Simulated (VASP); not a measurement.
A run of VASP 6.6.1 is set up as follows.

INCAR

```
SYSTEM = WCSe2O
ALGO = Normal ; DIPOL = 0.5 0.5 0.348
EDIFF = 1E-6 ; ENCUT = 520
GGA = PE ; GGA_COMPAT = .False.
IDIPOL = 3 ; ISIF = 2
ISMEAR = 0 ; IVDW = 12
LASPH = .True. ; LCHARG = .True.
LDIPOL = .True. ; LELF = .True.
LREAL = .False. ; LVACPOTAV = .True.
LVHAR = .True. ; LWAVE = .False.
NBANDS = 26 ; NELM = 120
NELMDL = -8 ; PREC = Accurate
SIGMA = 0.05
```

The input KPOINTS:

```
k-points
0
Gamma
  9 9 1
  0 0 0
```

File POSCAR:

```
WCSe2O
1.0
    3.2857532504      0.0000000000      0.0000000000
   -1.6428766252      2.8455457854      0.0000000000
    0.0000000000      0.0000000000     22.5187095360
W Se O C
1 2 1 1
Direct
    0.0000000000      0.0000000000      0.2524280869
    0.3333333333      0.6666666667      0.3272261017
    0.3333333333      0.6666666667      0.1776300722
    0.8333333333      1.0000000000      0.4648894076
    0.8333333333      1.0000000000      0.5159580533
```

Potentials or basis: VASP PAW PBE potentials, release 64 (W_sv, Se, O, C).

Run with:

```sh
$ cat potpaw_PBE.64/W_sv/POTCAR potpaw_PBE.64/Se/POTCAR potpaw_PBE.64/O/POTCAR potpaw_PBE.64/C/POTCAR > POTCAR
$ mpirun -np 1 vasp_std > vasp.out
```

What does it give for the dispersion energy per atom?

-0.245 eV.

Predict the band gap on the k mesh.

1.26 eV (least direct gap 1.67 eV).

Estimate the largest force.

0.739 eV/Å.

Forces in eV/Å, atoms in the order of the input:
```
W   -0.007 -0.002  0.010
Se  -0.020 -0.011  0.022
Se   0.001  0.000 -0.049
O    0.032  0.015  0.738
C   -0.006 -0.002 -0.721
```

Caveat: spin-orbit coupling is left out, which moves the levels of the heavy elements.

The PBE+D3(BJ) single point behind this (5 atoms in its input) took 10 min on one MPI rank of Intel Xeon 8259CL. The host was shared with other jobs, which can slow a run.
